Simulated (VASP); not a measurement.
A run of VASP 6.6.1 is set up as follows.

File INCAR:

```
ALGO = Normal ; EDIFF = 1E-6
EDIFFG = -0.02 ; ENCUT = 520
GGA = PE ; IBRION = 2
ISIF = 2 ; ISMEAR = -1
LASPH = True ; LCHARG = False
LREAL = Auto ; LUSENCCL = False
LWAVE = False ; NELECT = 290.0
NELM = 100 ; NSW = 90
PREC = Accurate ; SIGMA = 0.01
```

KPOINTS

```
Automatic mesh
0
Gamma
  1 1 1
  0.25 0.25 0.25
```

Contents of POSCAR:

```
LiCd16Se16
1.0
    8.6804733300      0.0000000000      0.0000000000
   -4.3402366600      7.5175104200      0.0000000000
    0.0000000000      0.0000000000     14.1556764200
Cd Se Li
16 16 1
Direct
    0.3453449600      0.1646129400      0.2560917600
    0.1648694200      0.3363436300      0.4997005300
    0.3347191600      0.1611343900      0.7505803700
    0.1666666700      0.3333333300      0.9999827800
    0.3408020700      0.6592111300      0.2494082500
    0.1647236400      0.8355107500      0.5002747500
    0.3383216100      0.6615759500      0.7402638200
    0.1666666700      0.8333333300      0.9999827800
    0.8305385100      0.1698549900      0.2566396400
    0.6638014200      0.3357096900      0.5053017700
    0.8365247900      0.1631798600      0.7491447400
    0.6617898700      0.3370369100      0.9968479700
    0.8346476600      0.6541986100      0.2562411000
    0.6640431800      0.8351778500      0.4996645400
    0.8385830500      0.6648523500      0.7504643100
    0.6666666700      0.8333333300      0.9999827800
    0.3339837400      0.1683232500      0.4416975500
    0.1634379500      0.3221187000      0.1877253100
    0.3333333300      0.1666666700      0.9379472200
    0.1673515300      0.3275560400      0.6882938600
    0.3328159800      0.6677813700      0.4366092600
    0.1680072700      0.8315041700      0.1876109700
    0.3352613000      0.6646638000      0.9319674700
    0.1691683700      0.8309053300      0.6890972800
    0.8315410200      0.1688584300      0.4421426200
    0.6679553000      0.3319669800      0.1863821200
    0.8333333300      0.1666666700      0.9379472200
    0.6680408700      0.3317751200      0.6934522500
    0.8320505800      0.6660651300      0.4417971100
    0.6782966400      0.8371410000      0.1878948100
    0.8333333300      0.6666666700      0.9379472200
    0.6725876300      0.8326637000      0.6882748200
    0.0000000000      0.0000000000     -0.1560350000
```

Potentials or basis: VASP PAW PBE potentials, release 64 (Cd, Se, Li_sv).

Command:

```console
$ cat potpaw_PBE.64/Cd/POTCAR potpaw_PBE.64/Se/POTCAR potpaw_PBE.64/Li_sv/POTCAR > POTCAR
$ mpirun -np 1 vasp_std > vasp.out
```

**Question.** Estimate the energy gained by relaxing.

**Answer.** 13.4 meV/atom.

Forces on the atoms (eV/Å):
```
Cd  -0.001  0.005 -0.002
Cd   0.002 -0.001 -0.007
Cd   0.000  0.002  0.005
Cd   0.006 -0.005 -0.008
Cd  -0.006  0.003  0.018
Cd   0.001 -0.001 -0.007
Cd  -0.003  0.001 -0.007
Cd  -0.006  0.003 -0.008
Cd  -0.001 -0.001  0.001
Cd   0.008 -0.005 -0.006
Cd   0.001 -0.001  0.010
Cd   0.000  0.000  0.011
Cd  -0.005 -0.001 -0.002
Cd   0.000 -0.002 -0.007
Cd  -0.003 -0.001  0.006
Cd   0.008 -0.003 -0.010
Se   0.003 -0.003  0.001
Se  -0.002  0.002 -0.002
Se   0.005  0.002  0.006
Se  -0.005  0.003 -0.002
Se   0.008 -0.003 -0.010
Se  -0.013  0.007  0.001
Se   0.006 -0.004 -0.018
Se  -0.012  0.008  0.000
Se   0.007 -0.006  0.003
Se  -0.003  0.002  0.015
Se   0.000 -0.001  0.007
Se   0.002  0.001  0.004
Se   0.004 -0.001  0.001
Se  -0.002  0.002  0.001
Se   0.000 -0.005  0.006
Se  -0.004  0.004 -0.001
Li   0.004 -0.002  0.002
```

Caveat: the cell carries a net charge on a neutralising background, which shifts energy and pressure.

Time and hardware: the PBE relaxation behind this (33 atoms in its input) took 31 min on one NVIDIA H100 GPU, with one MPI rank of AMD EPYC 7R13 (Zen 3). The host and GPU were shared with other jobs.
